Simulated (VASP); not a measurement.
SnSe2:

```xyz
3
Lattice="3.8110 0.0000 0.0000 -1.9055 3.3004 0.0000 0.0000 0.0000 6.1360" Properties=species:S:1:pos:R:3 pbc="T T T"
Sn    0.0000    0.0000    0.0000
Se    1.9055    1.1001    4.6081
Se    0.0000    2.2003    1.5279
```

```yaml
Program: VASP 6.6.1
Task: relaxation of cell and atoms
Functional: r2SCAN
Dispersion: D3(BJ)
Potentials_or_basis: VASP PAW PBE potentials, release 64 (Sn_d, Se)
Cutoff: 600 eV
k_mesh: 8 × 8 × 5
Occupations: fermi-dirac, width 0.05 eV
Spin: no spin polarisation
```

At the start: pressure 2.6 GPa; volume 25.73 Å³/atom.

Task: Where does the relaxation end?

Result: Over 11 steps the energy falls by 9.6 meV/atom and the volume is 26.37 Å³/atom (+2.5 %); space group P-3m1 (No. 164, to 0.1 Å) before and after.

Step by step:
| step | energy change (eV) | largest force (eV/Å) | pressure (GPa) | volume (Å³) |
| --- | --- | --- | --- | --- |
| 1 | 0.0000 | 0.5387 | 2.58 | 77.18 |
| 2 | -0.0046 | 0.3322 | -2.44 | 81.89 |
| 3 | -0.0272 | 0.0628 | -0.22 | 79.58 |
| 4 | -0.0272 | 0.0717 | -0.17 | 79.54 |
| 5 | -0.0286 | 0.0341 | -0.05 | 79.28 |
| 6 | -0.0288 | 0.0136 | 0.01 | 79.14 |
| 7 | -0.0288 | 0.0118 | 0.02 | 79.13 |
| 8 | -0.0288 | 0.0038 | -0.03 | 79.16 |
| 9 | -0.0288 | 0.0019 | -0.03 | 79.16 |
| 10 | -0.0288 | 0.0024 | -0.03 | 79.14 |
| 11 | -0.0289 | 0.0031 | -0.04 | 79.10 |

Final structure:
```yaml
crystal:
  lattice:
    - [3.82651, 0.00000, 0.00000]
    - [-1.91326, 3.31386, 0.00000]
    - [0.00000, 0.00000, 6.23773]
  atoms:
    - { symbol: Sn, position: [0.00000, 0.00000, 0.00000] }
    - { symbol: Se, position: [0.66667, 0.33333, 0.74762] }
    - { symbol: Se, position: [0.33333, 0.66667, 0.25238] }
```

Caveat: the PAW data sets were made with another functional, which shifts forces and pressure a little.

Cost: the r2SCAN+D3(BJ) cell relaxation behind this (3 atoms in its input) needed 11 min of wall time on one MPI rank of Intel Xeon 6975P-C (Granite Rapids). Command: `mpirun -np 1 vasp_std > vasp.out`. The host was shared, so the time is rough.
